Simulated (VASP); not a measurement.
# Be2Si in VASP: a series of runs

Be2Si is run at these levels: PBE+D3(BJ); tasks: single point.

Everything below comes from runs of VASP 6.6.1. Logs are shortened: lines on timing, memory, paths and dates and some standing lists are left out, and cuts for length are marked.

### 1 The cell of the first run

The cell holds a sheet with vacuum, 6 atoms: a = 3.695 Å, b = 3.695 Å, c = 33.104 Å, α = 90.00°, β = 90.00°, γ = 120.00°.

### 2 Single point, PBE+D3(BJ)

Contents of INCAR:

```
SYSTEM = Be2Si
PREC     = Accurate       ! precision mode
ENCUT    = 520            ! plane-wave cutoff, eV
EDIFF    = 1E-6           ! SCF threshold, eV
ISMEAR   = 0              ! smearing method
SIGMA    = 0.02           ! smearing width, eV
LREAL    = .False.        ! projectors in reciprocal space
LASPH    = .True.         ! aspherical terms in the spheres
NELM     = 60             ! most SCF steps
ALGO     = Normal         ! electronic algorithm
ISIF     = 2              ! what is computed and relaxed
LWAVE    = .False.        ! write WAVECAR
LCHARG   = .True.         ! write CHGCAR
LDIPOL   = .True.       
IDIPOL   = 3            
DIPOL    = 0.5 0.5 0.287
GGA      = PE             ! functional
IVDW     = 12             ! dispersion correction
LELF     = .True.         ! ELF
LVHAR    = .True.       
LVACPOTAV= .True.       
NBANDS   = 17             ! bands
```

Contents of KPOINTS:

```
Automatic mesh
0
Gamma
  12 12 1
  0 0 0
```

Contents of POSCAR:

```
Be2Si
1.0
    3.6946157579      0.0000000000      0.0000000000
   -1.8473078789      3.1996311036      0.0000000000
    0.0000000000      0.0000000000     33.1038804800
Be Si
4 2
Direct
    0.0000000000      0.0000000000      0.2521381572
    0.3333333333      0.6666666667      0.2372787311
    0.3333333333      0.6666666667      0.3414596020
    0.6666666667      0.3333333333      0.3412462472
    0.6666666667      0.3333333333      0.2264603375
    0.0000000000      0.0000000000      0.3232694442
```

Potentials or basis: VASP PAW PBE potentials, release 64 (Be, Si).

Command:

```sh
$ cat potpaw_PBE.64/Be/POTCAR potpaw_PBE.64/Si/POTCAR > POTCAR
$ mpirun -np 1 vasp_std > vasp.out
```

OUTCAR:

```text
SYSTEM = Be2Si
   PREC = Accurate
   ENCUT = 520
   EDIFF = 1E-6
   ISMEAR = 0
   LREAL = .False.
   LASPH = .True.
   NELM = 60
   ISIF = 2
   GGA = PE
   IVDW = 12
 IVDW          = 12

 ion  position               nearest neighbor table
   1  0.000  0.000  0.252-   2 2.19   2 2.19   2 2.19   5 2.30   5 2.30   5 2.30   6 2.35
   2  0.333  0.667  0.237-   5 2.16   5 2.16   5 2.16   1 2.19   1 2.19   1 2.19
   3  0.333  0.667  0.341-   4 2.13   4 2.13   4 2.13   6 2.22   6 2.22   6 2.22
   4  0.667  0.333  0.341-   3 2.13   3 2.13   3 2.13   6 2.21   6 2.21   6 2.21
   5  0.667  0.333  0.226-   2 2.16   2 2.16   2 2.16   1 2.30   1 2.30   1 2.30
   6  0.000  0.000  0.323-   4 2.21   4 2.21   4 2.21   3 2.22   3 2.22   3 2.22   1 2.35

  LATTYP: Found a hexagonal cell.
 ALAT       =     3.6946157579
 C/A-ratio  =     8.9600333700

  Lattice vectors:

 A1 = (   3.6946157579,   0.0000000000,   0.0000000000)
 A2 = (  -1.8473078789,   3.1996311036,   0.0000000000)
 A3 = (   0.0000000000,   0.0000000000,  33.1038804800)

Analysis of symmetry for initial positions (statically):
=====================================================================
 Subroutine PRICEL returns:
 Original cell was already a primitive cell.

 Routine SETGRP: Setting up the symmetry group for a
 hexagonal supercell.

 Subroutine GETGRP returns: Found  6 space group operations
 (whereof  6 operations were pure point group operations)
 out of a pool of 24 trial point group operations.

The static configuration has the point symmetry C_3v.

Analysis of symmetry for dynamics (positions and initial velocities):
=====================================================================
 Subroutine PRICEL returns:
 Original cell was already a primitive cell.

 Routine SETGRP: Setting up the symmetry group for a
 hexagonal supercell.

 Subroutine GETGRP returns: Found  6 space group operations
 (whereof  6 operations were pure point group operations)
 out of a pool of 24 trial point group operations.

The dynamic configuration has the point symmetry C_3v.

 Subroutine INISYM returns: Found  6 space group operations
 (whereof  6 operations are pure point group operations),
 and found     1 'primitive' translations

----------------------------------------------------------------------------------------

                                     Primitive cell

  volume of cell :     391.3345

  direct lattice vectors                    reciprocal lattice vectors
     3.694615758  0.000000000  0.000000000     0.270664141  0.156268015  0.000000000
    -1.847307879  3.199631104  0.000000000     0.000000000  0.312536029  0.000000000
[... 102 lines left out ...]
   ISMEAR =     0;   SIGMA  =   0.02  broadening in eV -4-tet -1-fermi 0-gaus
   EFERMI_NEDOS =   21; number of points for ismear=-14 and -15
   IALGO  =     38    algorithm
   IMIX   =      4    mixing-type and parameters
     AMIX     =   0.40;   BMIX     =  1.00
     AMIX_MAG =   1.60;   BMIX_MAG =  1.00
  volume/ion in A,a.u.               =      65.22       440.14
  Fermi-wavevector in a.u.,A,eV,Ry     =   0.563982  1.065772  4.327687  0.318076
  Thomas-Fermi vector in A             =   1.601351
   LORBIT       =      0    0 simple, 1 ext, 2 COOP (PROOUT), +10 PAW based schemes
   GGA     = PE    functional components
   LHFCALC =     F    Hartree Fock is set to
   AEXX    =    0.0000 exact exchange contribution
   IVDW    =    12    specifies the selected vdW correction
   LEPSILON=     F    determine dielectric tensor
   LRPA    =     F    only Hartree local field effects (RPA)
 non-spin polarized calculation
 Gauss-broadening in eV      SIGMA  =   0.02
  energy-cutoff  :      520.00
  volume of cell :      391.33
 maximum number of plane-waves:     10578
 NGX is ok and might be reduce to    28

 dipolmoment           0.000000      0.000000      0.000000 electrons x Angstroem

 number of electron      16.0000000 magnetization

 dipolmoment           0.000000      0.000000     -0.068925 electrons x Angstroem

 Free energy of the ion-electron system (eV)
  ---------------------------------------------------
  ext. energy  EPLUGINS =         0.00000000
  ---------------------------------------------------
  free energy    TOTEN  =       -23.12966727 eV

  energy without entropy =      -23.12966727  energy(sigma->0) =      -23.12966727

 E-fermi :  -2.4975     XC(G=0):  -2.3646

 val. band max:       -2.5988148574   @ k =   0.0000   0.0000   0.0000
 cond. band min:      -2.2548846592   @ k =   0.3333   0.3333   0.0000
 fundamental gap:      0.3439301982
 Fermi energy:        -2.4975409757

 k-point     1 :       0.0000    0.0000    0.0000
  band No.  band energies     occupation
      1     -13.6441      2.00000
      2     -12.4136      2.00000
      3      -7.4323      2.00000
      4      -4.3741      2.00000
      5      -2.9421      2.00000
      6      -2.9421      2.00000
[... 357 lines left out ...]
      4      -8.3851      2.00000
      5      -7.8424      2.00000
      6      -7.3993      2.00000
[... 9 lines left out ...]
     16       4.3103      0.00000
     17       4.5387      0.00000

------------------------ aborting loop because EDIFF is reached ----------------------------------------

 Edisp (eV)   -1.26120

 E8    (eV) :    -0.4971

  FORCE on cell =-STRESS in cart. coord.  units (eV):
  Direction    XX          YY          ZZ          XY          YZ          ZX
  --------------------------------------------------------------------------------------
  -------------------------------------------------------------------------------------
  Total       0.03359     0.03359    -0.01025     0.00000    -0.00000     0.00000
  in kB       0.13752     0.13752    -0.04197     0.00000    -0.00000     0.00000
  external pressure =        0.08 kB  Pullay stress =        0.00 kB

 VOLUME and BASIS-vectors are now :
 -----------------------------------------------------------------------------
  energy-cutoff  :      520.00
  volume of cell :      391.33
      direct lattice vectors                 reciprocal lattice vectors
     3.694615758  0.000000000  0.000000000     0.270664141  0.156268015  0.000000000
    -1.847307879  3.199631104  0.000000000     0.000000000  0.312536029  0.000000000
     0.000000000  0.000000000 33.103880480     0.000000000  0.000000000  0.030207939

 POSITION                                       TOTAL-FORCE (eV/Angst)
 -----------------------------------------------------------------------------------
      0.00000      0.00000      8.34675         0.000000     -0.000000      0.003341
     -0.00000      2.13309      7.85485         0.000000      0.000000      0.004845
     -0.00000      2.13309     11.30364         0.000000      0.000000     -0.003770
      1.84731      1.06654     11.29657         0.000000      0.000000      0.008998
      1.84731      1.06654      7.49672         0.000000      0.000000     -0.004113
      0.00000      0.00000     10.70147        -0.000000      0.000000     -0.009302
 -----------------------------------------------------------------------------------
    total drift:                                0.000000      0.000000     -0.000010

  FREE ENERGIE OF THE ION-ELECTRON SYSTEM (eV)
  ---------------------------------------------------
  free  energy   TOTEN  =       -24.3908625791 eV

  energy  without entropy=      -24.3908625791  energy(sigma->0) =      -24.39086258

 vacuum level on the upper side and lower side of the slab         1.502         2.556
```

OSZICAR:

```text
N       E                     dE             d eps       ncg     rms          rms(c)
DAV:   1     0.763261411824E+02    0.76326E+02   -0.44005E+03   646   0.619E+02
DAV:   2    -0.180035841341E+02   -0.94330E+02   -0.88302E+02  1015   0.122E+02
DAV:   3    -0.243671151527E+02   -0.63635E+01   -0.62210E+01   868   0.334E+01
DAV:   4    -0.245271285091E+02   -0.16001E+00   -0.15982E+00   954   0.685E+00
[... 14 lines left out ...]
DAV:  19    -0.231296416244E+02   -0.31813E-04   -0.95515E-07   784   0.259E-03    0.574E-04
DAV:  20    -0.231296624127E+02   -0.20788E-04   -0.10565E-06   684   0.217E-03    0.288E-04
DAV:  21    -0.231296640475E+02   -0.16348E-05   -0.25254E-08   707   0.565E-04    0.163E-04
DAV:  22    -0.231296670152E+02   -0.29677E-05   -0.12131E-07   553   0.745E-04    0.127E-04
DAV:  23    -0.231296672675E+02   -0.25231E-06   -0.11475E-08   730   0.324E-04
   1 F= -.24390863E+02 E0= -.24390863E+02  d E =-.114651E-14
```

Run time: 1.8 min. Hardware: 1 thread of Intel Xeon 6975P-C (Granite Rapids), shared host; peak memory 0.51 GiB.

Results:

| Quantity | Value |
| --- | --- |
| Free energy | -24.3909 eV |
| Largest force | 0.009 eV/Å |
| Band gap on the k mesh | 0.34 eV (least direct gap 0.49 eV) |
| Dispersion energy per atom | -0.210 eV |

Forces on the atoms (eV/Å):
```
Be   0.000  0.000  0.003
Be   0.000  0.000  0.005
Be   0.000  0.000 -0.004
Be   0.000  0.000  0.009
Si   0.000  0.000 -0.004
Si   0.000  0.000 -0.009
```

Levels at points of the mesh, in eV from the valence-band top:
```
           k point  band 5  band 6  band 7  band 8  band 9  band 10  band 11  band 12
(0.00, 0.00, 0.00)   -0.34   -0.34    0.00    0.00    0.49     0.49     1.19     1.19
(0.50, 0.00, 0.00)   -3.55   -2.53   -2.34   -1.03    0.80     1.14     2.22     2.50
```

### 3 Single point, PBE+D3(BJ)

This run uses another cell than the first one.

Contents of INCAR:

```
SYSTEM = Be2Si
PREC     = Accurate       ! precision mode
ENCUT    = 520            ! plane-wave cutoff, eV
EDIFF    = 1E-6           ! SCF threshold, eV
ISMEAR   = 0              ! smearing method
SIGMA    = 0.02           ! smearing width, eV
LREAL    = .FALSE.        ! projectors in reciprocal space
LASPH    = .TRUE.         ! aspherical terms in the spheres
NELM     = 100            ! most SCF steps
ALGO     = Normal         ! electronic algorithm
ISIF     = 2              ! what is computed and relaxed
LWAVE    = .FALSE.        ! write WAVECAR
LCHARG   = .FALSE.        ! write CHGCAR
LDIPOL   = .TRUE.       
IDIPOL   = 3            
DIPOL    = 0.5 0.5 0.287
GGA      = PE             ! functional
IVDW     = 12             ! dispersion correction
NBANDS   = 17             ! bands
```

Contents of KPOINTS:

```
Automatic mesh
0
G
  12 12 1
  0 0 0
```

Contents of POSCAR:

```
Be2Si
1.0
    3.7021397739      0.0000000000      0.0000000000
   -1.8510698869      3.2061470926      0.0000000000
    0.0000000000      0.0000000000     33.1038804800
Be Si
4 2
Direct
    0.0000000000      0.0000000000      0.2538521230
    0.3333333333      0.6666666667      0.2376196545
    0.3333333333      0.6666666667      0.3405308188
    0.6666666667      0.3333333333      0.3393771170
    0.6666666667      0.3333333333      0.2262739732
    0.0000000000      0.0000000000      0.3241988327
```

Potentials or basis: VASP PAW PBE potentials, release 64 (Be, Si).

Command:

```sh
$ cat potpaw_PBE.64/Be/POTCAR potpaw_PBE.64/Si/POTCAR > POTCAR
$ mpirun -np 1 vasp_std > vasp.out
```

Run time: 1.9 min. Hardware: 1 thread of Intel Xeon 6975P-C (Granite Rapids), shared host; peak memory 0.51 GiB.

The run converged. Its results:

| Property | Result |
| --- | --- |
| Free energy | -24.3774 eV |
| Largest force | 0.211 eV/Å |
| Band gap on the k mesh | 0.38 eV (least direct gap 0.55 eV) |
| Dispersion energy per atom | -0.211 eV |

Forces on the atoms (eV/Å):
```
Be   0.000  0.000 -0.211
Be   0.000  0.000 -0.027
Be   0.000  0.000  0.082
Be   0.000  0.000  0.107
Si   0.000  0.000  0.156
Si   0.000  0.000 -0.106
```

Levels at points of the mesh, in eV from the valence-band top:
| k point | band 4 | band 5 | band 6 | band 7 | band 8 | band 9 | band 10 | band 11 | band 12 | band 13 |
| --- | --- | --- | --- | --- | --- | --- | --- | --- | --- | --- |
| (0.00, 0.00, 0.00) | -1.65 | -0.50 | -0.50 | -0.13 | -0.13 | 0.65 | 0.65 | 1.42 | 1.42 | 1.87 |
| (0.50, 0.00, 0.00) | -5.62 | -3.69 | -2.31 | -2.28 | -1.00 | 0.88 | 1.10 | 2.32 | 2.62 | 4.06 |
